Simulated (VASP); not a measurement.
Crystal: NbPb.

```
Nb Pb
1.0
     4.57000    0.00000    0.00000
     0.00000    4.57000    0.00000
     0.00000    0.00000    4.57000
Nb Pb
2 2
Cartesian
  0.0000 0.0000 0.0000
  0.0000 2.2850 2.2850
  2.2850 0.0000 2.2850
  2.2850 2.2850 0.0000
```

* Program: VASP 6.6.1
* Task: relaxation of volume and atoms at fixed shape
* Functional: PBEsol
* Potentials or basis: VASP PAW PBE potentials, release 64 (Nb_sv, Pb_d)
* Cutoff: 500 eV
* k mesh: 5 × 5 × 5
* Occupations: gaussian, width 0.05 eV
* Spin: no spin polarisation

At the start: pressure -11.6 GPa; volume 23.86 Å³/atom.

Problem. How do energy, volume and symmetry change on relaxing?

Solution. Over 4 steps the energy falls by 119.8 meV/atom and the volume is 20.96 Å³/atom (-12.2 %); space group P4/mmm (No. 123, to 0.1 Å) before and after.

The path:
| step | energy change (eV) | largest force (eV/Å) | pressure (GPa) | volume (Å³) |
| --- | --- | --- | --- | --- |
| 1 | 0.0000 | 0.0000 | -11.62 | 95.44 |
| 2 | 0.1326 | 0.0000 | 21.64 | 73.49 |
| 3 | -0.4791 | 0.0000 | -0.36 | 84.04 |
| 4 | -0.4793 | 0.0000 | -0.05 | 83.82 |

Final structure:
```cif
data_structure
_symmetry_space_group_name_H-M 'P 1'
_symmetry_Int_Tables_number 1
_cell_length_a 4.3765
_cell_length_b 4.3765
_cell_length_c 4.3765
_cell_angle_alpha 90.000
_cell_angle_beta 90.000
_cell_angle_gamma 90.000
_cell_volume 83.82
loop_
_atom_site_label
_atom_site_type_symbol
_atom_site_fract_x
_atom_site_fract_y
_atom_site_fract_z
_atom_site_occupancy
Nb1 Nb 0.00000 0.00000 0.00000 1
Nb2 Nb 0.00000 0.50000 0.50000 1
Pb1 Pb 0.50000 0.00000 0.50000 1
Pb2 Pb 0.50000 0.50000 0.00000 1
```

Caveat: the PAW data sets were made with another functional, which shifts forces and pressure a little.

Time and hardware: the PBEsol cell relaxation behind this (4 atoms in its input) took 2.9 min of wall time on one MPI rank of Intel Xeon (Emerald Rapids). Launch command: `mpirun -np 1 vasp_std > vasp.out`. The host was shared with other jobs.
